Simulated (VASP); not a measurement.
# SnH2 (Fm-3m) in VASP: a series of runs

The runs below take SnH2 through single point, relaxation of cell and atoms, with PBE.

Program: VASP 6.6.1. These are calculated values, not measurements. Logs are shortened: lines on timing, memory, paths and dates and some standing lists are left out, and cuts for length are marked.

## (1) The cell of the first run

Symmetry: Fm-3m, No. 225, cubic system. Conventional cell: a = 8.218 Å, b = 8.218 Å, c = 8.218 Å, α = 90.00°, β = 90.00°, γ = 90.00°. Sn (site symmetry m-3m) has 12 H at 2.91 Å and 8 Sn at 3.56 Å within 3.8 Å. Sn (site symmetry -43m) has 6 H at 2.05 Å within 2.7 Å. H (site symmetry mmm) has 2 Sn at 2.05 Å within 2.7 Å.

## (2) Single point, PBE

File INCAR:

```
ALGO     = Normal         # electronic algorithm
EDIFF    = 1E-6           # SCF threshold, eV
ENCUT    = 500            # plane-wave cutoff, eV
GGA      = PE             # functional
GGA_COMPAT= F            
ISIF     = 2              # what is computed and relaxed
ISMEAR   = -4             # smearing method
LASPH    = T              # aspherical terms in the spheres
LCHARG   = F              # write CHGCAR
LREAL    = F              # projectors in reciprocal space
LWAVE    = F              # write WAVECAR
NBANDS   = 34             # bands
NELM     = 120            # most SCF steps
PREC     = Accurate       # precision mode
SIGMA    = 0.1            # smearing width, eV
```

File KPOINTS:

```
k-points
0
Gamma
  8 8 8
```

File POSCAR:

```
SnH2
1.0
    0.0000000000      4.1091956060      4.1091956060
    4.1091956060      0.0000000000      4.1091956060
    4.1091956060      4.1091956060      0.0000000000
Sn H
3 6
Direct
    0.0000000000      0.0000000000      0.0000000000
    0.7500000000      0.7500000000      0.7500000000
    0.2500000000      0.2500000000      0.2500000000
    0.5000000000      0.0000000000      0.0000000000
    0.0000000000      0.5000000000      0.0000000000
    0.0000000000      0.0000000000      0.5000000000
    0.0000000000      0.5000000000      0.5000000000
    0.5000000000      0.0000000000      0.5000000000
    0.5000000000      0.5000000000      0.0000000000
```

Potentials or basis: VASP PAW PBE potentials, release 64 (Sn_d, H).

Command:

```
cat potpaw_PBE.64/Sn_d/POTCAR potpaw_PBE.64/H/POTCAR > POTCAR
mpirun -np 1 vasp_std > vasp.out
```

OUTCAR:

```text
EDIFF = 1E-6
   ENCUT = 500
   GGA = PE
   ISIF = 2
   ISMEAR = -4
   LASPH = T
   LREAL = F
   NELM = 120
   PREC = Accurate

 ion  position               nearest neighbor table
   1  0.000  0.000  0.000-   2 3.56   2 3.56   2 3.56   2 3.56   3 3.56   3 3.56   3 3.56   3 3.56

   2  0.750  0.750  0.750-   4 2.05   5 2.05   6 2.05   7 2.05   8 2.05   9 2.05   1 3.56   1 3.56
                             1 3.56   1 3.56
   3  0.250  0.250  0.250-   4 2.05   5 2.05   6 2.05   7 2.05   8 2.05   9 2.05   1 3.56   1 3.56
                             1 3.56   1 3.56
   4  0.500  0.000  0.000-   2 2.05   3 2.05
   5  0.000  0.500  0.000-   2 2.05   3 2.05
   6  0.000  0.000  0.500-   2 2.05   3 2.05
   7  0.000  0.500  0.500-   2 2.05   3 2.05
   8  0.500  0.000  0.500-   2 2.05   3 2.05
   9  0.500  0.500  0.000-   2 2.05   3 2.05

  LATTYP: Found a face centered cubic cell.
 ALAT       =     8.2183912120

  Lattice vectors:

 A1 = (   0.0000000000,   4.1091956060,   4.1091956060)
 A2 = (   4.1091956060,   0.0000000000,   4.1091956060)
 A3 = (   4.1091956060,   4.1091956060,   0.0000000000)

Analysis of symmetry for initial positions (statically):
=====================================================================
 Subroutine PRICEL returns:
 Original cell was already a primitive cell.

 Routine SETGRP: Setting up the symmetry group for a
 face centered cubic supercell.

 Subroutine GETGRP returns: Found 48 space group operations
 (whereof 48 operations were pure point group operations)
 out of a pool of 48 trial point group operations.

The static configuration has the point symmetry O_h .

Analysis of symmetry for dynamics (positions and initial velocities):
=====================================================================
 Subroutine PRICEL returns:
 Original cell was already a primitive cell.

 Routine SETGRP: Setting up the symmetry group for a
 face centered cubic supercell.

 Subroutine GETGRP returns: Found 48 space group operations
 (whereof 48 operations were pure point group operations)
 out of a pool of 48 trial point group operations.

The dynamic configuration has the point symmetry O_h .

 Subroutine INISYM returns: Found 48 space group operations
 (whereof 48 operations are pure point group operations),
 and found     1 'primitive' translations

----------------------------------------------------------------------------------------

                                     Primitive cell

  volume of cell :     138.7716

  direct lattice vectors                    reciprocal lattice vectors
     0.000000000  4.109195606  4.109195606    -0.121678316  0.121678316  0.121678316
     4.109195606  0.000000000  4.109195606     0.121678316 -0.121678316  0.121678316
     4.109195606  4.109195606  0.000000000     0.121678316  0.121678316 -0.121678316

  length of vectors
     5.811280156  5.811280156  5.811280156     0.210753025  0.210753025  0.210753025

  position of ions in fractional coordinates (direct lattice)
     0.000000000  0.000000000  0.000000000
     0.750000000  0.750000000  0.750000000
     0.250000000  0.250000000  0.250000000
     0.500000000  0.000000000  0.000000000
     0.000000000  0.500000000  0.000000000
     0.000000000  0.000000000  0.500000000
     0.000000000  0.500000000  0.500000000
     0.500000000  0.000000000  0.500000000
     0.500000000  0.500000000  0.000000000

  ion indices of the primitive-cell ions
   primitive index   ion index
                 1           1
                 2           2
                 3           3
                 4           4
                 5           5
                 6           6
                 7           7
                 8           8
                 9           9

----------------------------------------------------------------------------------------

 KPOINTS: k-points

Automatic generation of k-mesh.
 Grid dimensions read from file:
 generate k-points for:    8    8    8

 Generating k-lattice:

  Cartesian coordinates                     Fractional coordinates (reciprocal lattice)
    -0.015209789  0.015209789  0.015209789     0.125000000  0.000000000  0.000000000
     0.015209789 -0.015209789  0.015209789     0.000000000  0.125000000  0.000000000
     0.015209789  0.015209789 -0.015209789     0.000000000  0.000000000  0.125000000

  Length of vectors
     0.026344128  0.026344128  0.026344128

  Shift w.r.t. Gamma in fractional coordinates (k-lattice)
     0.000000000  0.000000000  0.000000000

 TETIRR: Found     76 inequivalent tetrahedra from     3072

 Subroutine IBZKPT returns following result:
 ===========================================

 Found     29 irreducible k-points:

 Following reciprocal coordinates:
            Coordinates               Weight
  0.000000  0.000000  0.000000      1.000000
  0.125000  0.000000  0.000000      8.000000
  0.250000  0.000000  0.000000      8.000000
  0.375000  0.000000  0.000000      8.000000
  0.500000  0.000000  0.000000      4.000000
  0.125000  0.125000  0.000000      6.000000
[... 16 lines left out ...]
  0.500000  0.250000  0.125000     48.000000
 -0.375000  0.250000  0.125000     24.000000
 [... further k-points ...]
   k-points           NKPTS =     29   k-points in BZ     NKDIM =     29   number of bands    NBANDS=     34
   number of dos      NEDOS =    301   number of ions     NIONS =      9
   total plane-waves  NPLWV =  74088
   dimension x,y,z NGX =    42 NGY =   42 NGZ =   42
   dimension x,y,z NGXF=    84 NGYF=   84 NGZF=   84
   ions per type =               3   6
   NGX,Y,Z   is equivalent  to a cutoff of  12.02, 12.02, 12.02 a.u.
   NGXF,Y,Z  is equivalent  to a cutoff of  24.03, 24.03, 24.03 a.u.
 SYSTEM =  unknown system
   PREC   = accura    normal or accurate (medium, high low for compatibility)
   ISTART =      0    job   : 0-new  1-cont  2-samecut
   ICHARG =      2    charge: 1-file 2-atom 10-const
   ISPIN  =      1    spin polarized calculation?
   LNONCOLLINEAR =      F non collinear calculations
   LSORBIT =      F    spin-orbit coupling
   LASPH  =      T    aspherical Exc in radial PAW
   ENCUT  =  500.0 eV  36.75 Ry    6.06 a.u.  10.60 10.60 10.60*2*pi/ulx,y,z
   NELM   =    120;   NELMIN=  2; NELMDL= -5     # of ELM steps
   EDIFF  = 0.1E-05   stopping-criterion for ELM
   LREAL  =      F    real-space projection
   EDIFFG = 0.1E-04   stopping-criterion for IOM
   NSW    =      0    number of steps for IOM
   IBRION =     -1    ionic relax: 0-MD 1-quasi-New 2-CG
   NFREE  =      0    steps in history (QN), initial steepest desc. (CG)
   ISIF   =      2    stress and relaxation
   ISYM   =      2    0-nonsym 1-usesym 2-fastsym
   POTIM  = 0.5000    time-step for ionic-motion
   TEBEG  =    0.0;   TEEND  =   0.0 temperature during run
   PSTRESS=    0.0 pullay stress
   NELECT =      48.0000    total number of electrons
   NUPDOWN=      -1.0000    fix difference up-down
   EMIN   =  10.00;   EMAX   =-10.00  energy-range for DOS
   EFERMI =   0.00;   METHOD = LEGACY
   ISMEAR =    -4;   SIGMA  =   0.10  broadening in eV -4-tet -1-fermi 0-gaus
   EFERMI_NEDOS =   21; number of points for ismear=-14 and -15
   IALGO  =     38    algorithm
   IMIX   =      4    mixing-type and parameters
     AMIX     =   0.40;   BMIX     =  1.00
     AMIX_MAG =   1.60;   BMIX_MAG =  1.00
  volume/ion in A,a.u.               =      15.42       104.05
  Fermi-wavevector in a.u.,A,eV,Ry     =   1.149181  2.171637 17.968084  1.320617
  Thomas-Fermi vector in A             =   2.285852
   LORBIT       =      0    0 simple, 1 ext, 2 COOP (PROOUT), +10 PAW based schemes
   GGA     = PE    functional components
   LHFCALC =     F    Hartree Fock is set to
   AEXX    =    0.0000 exact exchange contribution
   IVDW    =     0    specifies the selected vdW correction
   LEPSILON=     F    determine dielectric tensor
   LRPA    =     F    only Hartree local field effects (RPA)
 non-spin polarized calculation
 Fermi weights with tetrahedron method witout Bloechl corrections
  energy-cutoff  :      500.00
  volume of cell :      138.77
 maximum number of plane-waves:      3545
   NGX = 21   NGY = 21   NGZ = 21

 number of electron      48.0000036 magnetization

 Free energy of the ion-electron system (eV)
  ---------------------------------------------------
  ext. energy  EPLUGINS =         0.00000000
  ---------------------------------------------------
  free energy    TOTEN  =       -27.13227198 eV

  energy without entropy =      -27.13227198  energy(sigma->0) =      -27.13227198

 E-fermi :   4.0659     XC(G=0):  -8.5142

 val. band max:        4.2277164576   @ k =  -0.2500   0.3750   0.1250
 cond. band min:       3.9773430762   @ k =   0.3750   0.2500   0.1250
 fundamental gap:     -0.2503733814
 Fermi energy:         4.0658883651

 k-point     1 :       0.0000    0.0000    0.0000
  band No.  band energies     occupation
      1     -18.1662      2.00000
      2     -18.1662      2.00000
      3     -18.1662      2.00000
      4     -18.1623      2.00000
      5     -18.1623      2.00000
      6     -17.4424      2.00000
[... 26 lines left out ...]
     33      12.4545      0.00000
     34      12.4545      0.00000

 k-point     2 :       0.1250    0.0000    0.0000
  band No.  band energies     occupation
      1     -18.1663      2.00000
      2     -18.1663      2.00000
      3     -18.1662      2.00000
      4     -18.1622      2.00000
      5     -18.1622      2.00000
      6     -17.4397      2.00000
[... 26 lines left out ...]
     33      11.8494      0.00000
     34      12.6851      0.00000
[... 775 lines left out ...]
     33      10.7641      0.00000
     34      11.2905      0.00000

 k-point    24 :      -0.3750    0.2500    0.1250
  band No.  band energies     occupation
      1     -18.1663      2.00000
      2     -18.1662      2.00000
      3     -18.1659      2.00000
      4     -18.1615      2.00000
      5     -18.1614      2.00000
      6     -17.4211      2.00000
[... 26 lines left out ...]
     33      10.0056      0.00000
     34      11.1489      0.00000

 [... further k-points ...]

------------------------ aborting loop because EDIFF is reached ----------------------------------------

  FORCE on cell =-STRESS in cart. coord.  units (eV):
  Direction    XX          YY          ZZ          XY          YZ          ZX
  --------------------------------------------------------------------------------------
  -------------------------------------------------------------------------------------
  Total        0.0940041      0.0940041      0.0940041      0.0000000     -0.0000000      0.0000000
  in kB        1.0853177      1.0853177      1.0853177      0.0000000     -0.0000000      0.0000000
  external PRESSURE =       1.0853177 kB  Pullay stress =       0.0000000 kB

 VOLUME and BASIS-vectors are now :
 -----------------------------------------------------------------------------
  energy-cutoff  :      500.00
  volume of cell :      138.77
      direct lattice vectors                 reciprocal lattice vectors
     0.000000000  4.109195606  4.109195606    -0.121678316  0.121678316  0.121678316
     4.109195606  0.000000000  4.109195606     0.121678316 -0.121678316  0.121678316
     4.109195606  4.109195606  0.000000000     0.121678316  0.121678316 -0.121678316

 POSITION                                       TOTAL-FORCE (eV/Angst)
 -----------------------------------------------------------------------------------
      0.00000      0.00000      0.00000         0.000000     -0.000000      0.000000
      6.16379      6.16379      6.16379        -0.000000     -0.000000     -0.000000
      2.05460      2.05460      2.05460         0.000000      0.000000      0.000000
      0.00000      2.05460      2.05460         0.000000     -0.000000      0.000000
      2.05460      0.00000      2.05460         0.000000     -0.000000      0.000000
      2.05460      2.05460      0.00000         0.000000     -0.000000      0.000000
      4.10920      2.05460      2.05460         0.000000     -0.000000      0.000000
      2.05460      4.10920      2.05460         0.000000     -0.000000      0.000000
      2.05460      2.05460      4.10920         0.000000     -0.000000      0.000000
 -----------------------------------------------------------------------------------
    total drift:                               -0.000000     -0.000000      0.000000

  FREE ENERGIE OF THE ION-ELECTRON SYSTEM (eV)
  ---------------------------------------------------
  free  energy   TOTEN  =       -27.1322719813 eV

  energy  without entropy=      -27.1322719813  energy(sigma->0) =      -27.13227198
```

It took 4 min on 1 thread of Intel Xeon (Emerald Rapids), shared host; peak memory 0.3 GiB.

What came out:

```
Free energy            : -27.1323 eV
Pressure               : 0.1 GPa
Band gap on the k mesh : zero (bands 24 and 25 overlap by 2.31 eV)
```

Caveat: spin-orbit coupling is left out, which moves the levels of the heavy elements; tetrahedron occupations give inexact forces and stress in metals.

(Part 1 of 2 ends here.)

The gap in the log of VASP goes by the Fermi energy; the results here count the filled bands.